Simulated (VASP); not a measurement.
The system is Sr2FeCl.

```
CELL_PARAMETERS angstrom
1.95677 3.38922 0.00000
-1.95677 3.38922 0.00000
0.00000 -2.25948 7.01058
ATOMIC_POSITIONS crystal
Fe 0.50000 0.50000 0.50000
Cl 0.00000 0.00000 0.00000
Sr 0.23080 0.23080 0.69240
Sr 0.76920 0.76920 0.30760
```

* Program: VASP 6.6.1
* Task: relaxation of cell and atoms
* Functional: PBE
* Potentials or basis: VASP PAW PBE potentials, release 64 (Fe, Cl, Sr_sv)
* Cutoff: 600 eV
* k mesh: 5 × 5 × 5
* Occupations: fermi-dirac, width 0.1 eV
* Spin: collinear spin, ferrimagnetic start
* Starting moments: [-4.0, 1.0, -4.0, 2.0] μB

At the start: pressure 15.6 GPa; volume 23.25 Å³/atom.

**Question.** How do energy, volume and symmetry change on relaxing?

**Answer.** Over 27 steps the energy falls by 521.3 meV/atom and the volume is 30.63 Å³/atom (+31.8 %); space group R-3m (No. 166, to 0.1 Å) before and after; moment 2.11 μB per cell.

Step by step:
```csv
step,energy change (eV),largest force (eV/Å),pressure (GPa),volume (Å³)
1,0.0000,3.0622,15.60,92.99
2,-1.8462,0.9024,0.44,126.90
3,-1.8636,0.4600,-1.58,138.93
4,-1.8807,0.6401,-0.78,133.55
5,-1.8800,0.6734,-0.61,132.64
6,-1.9512,0.5438,-0.51,130.52
7,-2.0593,0.2335,-0.23,125.64
8,-2.0081,0.3676,1.32,115.70
9,-2.0846,0.0020,0.11,122.10
10,-2.0845,0.0140,0.09,121.89
11,-2.0851,0.0134,0.05,122.40
12,-2.0851,0.0136,0.11,122.52
13,-2.0851,0.0123,-0.03,122.76
14,-2.0851,0.0121,-0.05,122.70
15,-2.0851,0.0121,-0.07,122.61
16,-2.0851,0.0123,-0.03,122.57
17,-2.0851,0.0126,-0.02,122.55
18,-2.0851,0.0125,-0.04,122.54
19,-2.0851,0.0058,0.07,122.26
20,-2.0851,0.0100,0.12,122.40
21,-2.0851,0.0119,0.07,122.49
22,-2.0851,0.0125,0.07,122.51
23,-2.0851,0.0127,0.08,122.53
24,-2.0851,0.0128,0.05,122.53
25,-2.0851,0.0128,0.04,122.53
26,-2.0851,0.0129,0.03,122.54
27,-2.0852,0.0058,0.01,122.52
```

Final structure:
```yaml
crystal:
  lattice:
    - [2.06410, 3.57512, 0.00000]
    - [-2.06410, 3.57512, 0.00000]
    - [0.00000, -2.38342, 8.30126]
  atoms:
    - { symbol: Fe, position: [0.50000, 0.50000, 0.50000] }
    - { symbol: Cl, position: [0.00000, 0.00000, 0.00000] }
    - { symbol: Sr, position: [0.24610, 0.24610, 0.73830] }
    - { symbol: Sr, position: [0.75390, 0.75390, 0.26170] }
```

Caveat: the k points lie up to 0.36 Å⁻¹ apart in the final cell; the volume moved by over 15 % at a fixed basis, so the end points are rough; a cell with one magnetic atom can't hold antiferromagnetic order, which such compounds often take.

The PBE cell relaxation behind this (4 atoms in its input) needed 38 min of wall time on one MPI rank of Intel Xeon 6975P-C (Granite Rapids). Command: `mpirun -np 1 vasp_std > vasp.out`. The host was shared, so the time is rough.
